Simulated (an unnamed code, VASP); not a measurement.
**Two plane-wave programs on MnO**

```
CELL_PARAMETERS angstrom
0.00000 2.26885 2.26885
2.26885 0.00000 2.26885
2.26885 2.26885 0.00000
ATOMIC_POSITIONS crystal
Mn 0.00000 0.00000 0.00000
O 0.50000 0.50000 0.50000
```

Alike in both runs: task single point; functional r2SCAN; k mesh 16 × 16 × 16; occupations gaussian, width 0.1 eV; collinear spin.

```csv
,VASP,unnamed code
version,VASP 6.6.1,unnamed code
potentials or method,"VASP PAW PBE potentials, release 64 (Mn_pv, O)","scalar-relativistic, plane waves, PAW"
plane-wave cutoff (eV),660,500
valence electrons in the cell,19,21
```

VASP gave:

| Quantity | Value |
| --- | --- |
| gap on the k mesh at the Fermi level (eV) | none |
| pressure (GPa) | -8.6 |
| net moment per atom (μB) | 2.50 |
| size of the moment on the site where the two differ most (μB) | 4.56 |

Task: Estimate the unnamed code's values.

Result: gap on the k mesh at the Fermi level (eV): none; pressure (GPa): -8.6; net moment per atom (μB): 2.50; size of the moment on the site where the two differ most (μB): 4.31.

VASP's potentials were made for PBE, not for r2SCAN. Site moments also hang on the region over which each program counts them. A gap of «none» marks a metal or a gap that the smearing closes. VASP's potentials hold 19 valence electrons a cell and the unnamed code's 21, so a difference there can come from the potentials and not from the codes. The unnamed code's warnings: stability check not made.

Cost of the runs:

|  | VASP | unnamed code |
| --- | --- | --- |
| wall time | not given | 19 s |
| run on | 1 core | 1 thread |
| processor | virtual AMD Turin | Arm Neoverse V1 |
| launch command | `mpirun -np 1 vasp_std > vasp.out` | `dft run input.yaml --threads 1 --pin off --max-ram 2560MiB --backend cpu --events-out ev --progress --plain --runs-dir out` |

Each run was timed once on a shared host, so it is rough. A time includes anything else that the run computed. The unnamed code was a development build. These times show the scale of the cost.
